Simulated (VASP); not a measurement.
A run of VASP 6.6.1 is set up as follows.

INCAR

```
SYSTEM = Zr
  PREC = Accurate
  ENCUT = 400
  EDIFF = 1E-6
  ISMEAR = 1
  SIGMA = 0.001
  LREAL = .False.
  LASPH = .True.
  NELM = 120
  ALGO = Normal
  ISIF = 2
  LWAVE = .False.
  LCHARG = .False.
  LDIPOL = .True.
  IDIPOL = 3
  DIPOL = 0.5 0.5 0.500
  GGA = PE
  IVDW = 12
  NBANDS = 12
  GGA_COMPAT = .False.
  NELMDL = -8
```

The input KPOINTS:

```
regular mesh
0
Gamma
  15 15 1
  0 0 0
```

The input POSCAR:

```
Zr
1.0
    3.2310992960      0.0000000000      0.0000000000
   -1.6155496480      2.7982140725      0.0000000000
    0.0000000000      0.0000000000     13.0000000000
Zr
1
Direct
    0.0000000000      0.0000000000      0.5000000000
```

Potentials or basis: VASP PAW PBE potentials, release 64 (Zr_sv).

Launch:

```sh
$ cat potpaw_PBE.64/Zr_sv/POTCAR > POTCAR
$ mpirun -np 1 vasp_std > vasp.out
```

Question: Estimate the dispersion energy per atom.

Answer: -0.150 eV.

Question: Predict the band gap on the k mesh.

Answer: Zero (bands 6 and 7 overlap by 0.47 eV).

Timing: the PBE+D3(BJ) single point behind this took 22 s of wall time on one MPI rank of Intel Xeon 8481C. The host was shared with other jobs.
